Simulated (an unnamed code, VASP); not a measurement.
# CaMg4 in VASP and in the unnamed code

File INCAR:

```
SYSTEM = CaMg4
PREC     = Accurate       ! precision mode
ENCUT    = 600            ! plane-wave cutoff, eV
EDIFF    = 1E-7           ! SCF threshold, eV
ISMEAR   = 0              ! smearing method
SIGMA    = 0.1            ! smearing width, eV
LREAL    = .False.        ! projectors in reciprocal space
LASPH    = .True.         ! aspherical terms in the spheres
NELM     = 120            ! most SCF steps
ALGO     = Normal         ! electronic algorithm
ISIF     = 3              ! what is computed and relaxed
LWAVE    = .False.        ! write WAVECAR
LCHARG   = .False.        ! write CHGCAR
GGA      = PE             ! functional
IBRION   = 2              ! ionic algorithm
NSW      = 90             ! ionic steps
EDIFFG   = -0.04          ! ionic threshold
GGA_COMPAT= .False.      
NELMIN   = 4
```

Contents of KPOINTS:

```
regular mesh
0
Gamma
  4 4 4
  0 0 0
```

File POSCAR:

```
CaMg4
1.0
    4.8096692100      0.0000000000      0.0000000000
    0.0000000000      4.8096692100      0.0000000000
    0.0000000000      0.0000000000      4.8096692100
Ca Mg
1 4
Direct
    0.0000000000      0.0000000000      0.0000000000
    0.0000000000      0.5000000000      0.5000000000
    0.5000000000      0.0000000000      0.5000000000
    0.5000000000      0.5000000000      0.0000000000
    0.5000000000      0.5000000000      0.5000000000
```

Input for the unnamed code:

```yaml
crystal:
  lattice:
    - [4.80966921, 0.0, 0.0]
    - [0.0, 4.80966921, 0.0]
    - [0.0, 0.0, 4.80966921]
  atoms:
    - { symbol: Ca, position: [0.0, 0.0, 0.0] }
    - { symbol: Mg, position: [0.0, 0.5, 0.5] }
    - { symbol: Mg, position: [0.5, 0.0, 0.5] }
    - { symbol: Mg, position: [0.5, 0.5, 0.0] }
    - { symbol: Mg, position: [0.5, 0.5, 0.5] }
basis:
  ecutwfc: 420
kpoints:
  mp_grid: { grid: [4, 4, 4] }
hamiltonian:
  xc: pbe
scf:
  occupations: { method: gaussian, width: 0.1 }
  lower_state_search: "off"
output:
  forces: true
  stress: true
  eigenvalues: true
relax:
  adjacent_minimum: "off"
  f_tol: 0.04
  max_steps: 70
  cell: { stress_tol: 0.4 }
```

Alike in both runs: task relaxation of cell and atoms; functional PBE; k mesh 4 × 4 × 4; occupations gaussian, width 0.1 eV; no spin polarisation.

|  | VASP | unnamed code |
| --- | --- | --- |
| version | VASP 6.6.1 | unnamed code |
| potentials or method | VASP PAW PBE potentials, release 64 (Ca_sv, Mg), cutoff 600 eV | scalar-relativistic, plane waves, PAW |
| valence electrons in the cell | 18 | 50 |

VASP gave:

| Quantity | Value |
| --- | --- |
| gap on the k mesh at the Fermi level, each at its own relaxed structure (eV) | none |
| relaxed volume (Å³/atom) | 30.54 |
| relaxed length of the cell vector where the two differ most in proportion (Å) | 5.345 |

Task: Estimate the unnamed code's values.

Result: gap on the k mesh at the Fermi level, each at its own relaxed structure (eV): none; relaxed volume (Å³/atom): 30.10; relaxed length of the cell vector where the two differ most in proportion (Å): 5.319.

A gap of «none» marks a metal or a gap that the smearing closes. VASP's potentials hold 18 valence electrons a cell and the unnamed code's 50, so a difference there can come from the potentials and not from the codes.

Noted on VASP's run: the volume moved by over 15 %.

Cost of the runs:

- unnamed code: 10 s of wall time on 1 thread of an Intel Xeon Platinum 8259CL (Skylake/Cascade Lake), started by `dft run input.yaml --threads 1 --pin off --max-ram 2048MiB --backend cpu --events-out ev --progress --plain --runs-dir out`.

Each time is that of a single run on a host shared with other jobs, which can slow it. The unnamed code's time covers its whole relaxation, of 5 steps. The unnamed code was a development build.
